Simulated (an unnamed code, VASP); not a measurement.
## BaTiO3 in VASP and in the unnamed code

```xyz
5
Lattice="3.6977 0.0000 0.0000 0.0000 3.6977 0.0000 0.0000 0.0000 4.3408" Properties=species:S:1:pos:R:3 pbc="T T T"
Ba    0.0000    0.0000    0.0000
Ti    1.8488    1.8488    2.1704
O     1.8488    1.8488    0.0000
O     1.8488    0.0000    2.1704
O     0.0000    1.8488    2.1704
```

Change from the starting cell: strain -0.080 along x and y, +0.080 along z, atoms carried along.

Alike in both runs: task single point; functional PBE; k mesh 8 × 8 × 8; occupations gaussian, width 0.05 eV; no spin polarisation.

|  | VASP | unnamed code |
| --- | --- | --- |
| version | VASP 6.6.1 | unnamed code |
| potentials or method | VASP PAW PBE potentials, release 64 (Ba_sv, Ti_sv, O_h) | scalar-relativistic, plane waves, PAW |
| plane-wave cutoff (eV) | 1340 | 420 |
| valence electrons in the cell | 40 | 40 |

The unnamed code gave:

```
gap on the k mesh at the Fermi level (eV)                     : 1.62
least direct gap on the mesh (eV)                             : 1.83
pressure (GPa)                                                : 25.5
traceless stress, the component that is largest in VASP (GPa) : -26.72
```

What did VASP give for the same quantities?

gap on the k mesh at the Fermi level (eV): 1.57; least direct gap on the mesh (eV): 1.77; pressure (GPa): 27.8; traceless stress, the component that is largest in VASP (GPa): -27.74.

Neither program's run includes spin-orbit coupling.

Time and hardware:

- unnamed code: 3.6 s of wall time on 2 threads of an Intel Xeon Platinum 8259CL (Skylake/Cascade Lake), started by `dft run input.yaml --threads 2 --pin off --max-ram 5120MiB --backend cpu --events-out ev --progress --plain --runs-dir out`.

Each run was timed once on a host shared with other jobs, which can slow it. A run may also have computed things that aren't shown. The unnamed code was a development build. These times show the scale of the cost.
